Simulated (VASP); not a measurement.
Here is a VASP 6.6.1 calculation.

Contents of INCAR:

```
SYSTEM = CsH6
PREC     = Accurate       ! precision mode
ENCUT    = 520            ! plane-wave cutoff, eV
EDIFF    = 1E-6           ! SCF threshold, eV
ISMEAR   = 0              ! smearing method
SIGMA    = 0.1            ! smearing width, eV
LREAL    = .False.        ! projectors in reciprocal space
LASPH    = .True.         ! aspherical terms in the spheres
NELM     = 100            ! most SCF steps
ALGO     = Fast           ! electronic algorithm
ISIF     = 2              ! what is computed and relaxed
LWAVE    = .False.        ! write WAVECAR
LCHARG   = .True.         ! write CHGCAR
GGA      = PE             ! functional
LELF     = .True.         ! ELF
LVHAR    = .True.       
NBANDS   = 16             ! bands
```

File KPOINTS:

```
regular mesh
0
Gamma
  6 6 4
  0 0 0
```

File POSCAR:

```
CsH6
1.0
    5.5811638876      0.0056760371     -0.0049432797
   -2.7857703418      4.8483556287     -0.0944063109
   -0.0053177184     -0.1345157451      6.6334670680
Cs H
1 6
Direct
   -0.0107338319      0.0022038008      0.4946340765
    0.4952610272      0.4949104714      0.0581331681
    0.0063334742      0.5045235628      0.0583288892
    0.5074432174      1.0059551091      0.0581083173
   -0.0004770502      0.5041565928      0.9437621036
    0.5012698227      0.9931031169      0.9434626698
    0.5009033405      0.4951473462      0.9435707754
```

Potentials or basis: VASP PAW PBE potentials, release 64 (Cs_sv, H).

Launch:

```sh
$ cat potpaw_PBE.64/Cs_sv/POTCAR potpaw_PBE.64/H/POTCAR > POTCAR
$ mpirun -np 1 vasp_std > vasp.out
```

Question: Estimate the largest force.

Answer: 0.013 eV/Å.

Question: Predict the band gap on the k mesh.

Answer: Zero (an odd number of electrons rules out a gap without spin polarisation).

Forces on the atoms (eV/Å):
```
Cs   0.003 -0.001  0.002
H    0.000  0.000 -0.011
H   -0.003  0.000 -0.013
H    0.000 -0.002 -0.007
H    0.000  0.000  0.012
H    0.001  0.002  0.007
H   -0.001  0.000  0.011
```

Caveat: spin-orbit coupling is left out, which moves the levels of the heavy elements; an odd number of electrons without spin polarisation forces a metal; a magnetic or distorted state may lie lower.

The PBE single point behind this (7 atoms in its input) took 8 min of wall time on one MPI rank of virtual AMD Turin. The host was shared with other jobs, which can slow a run.
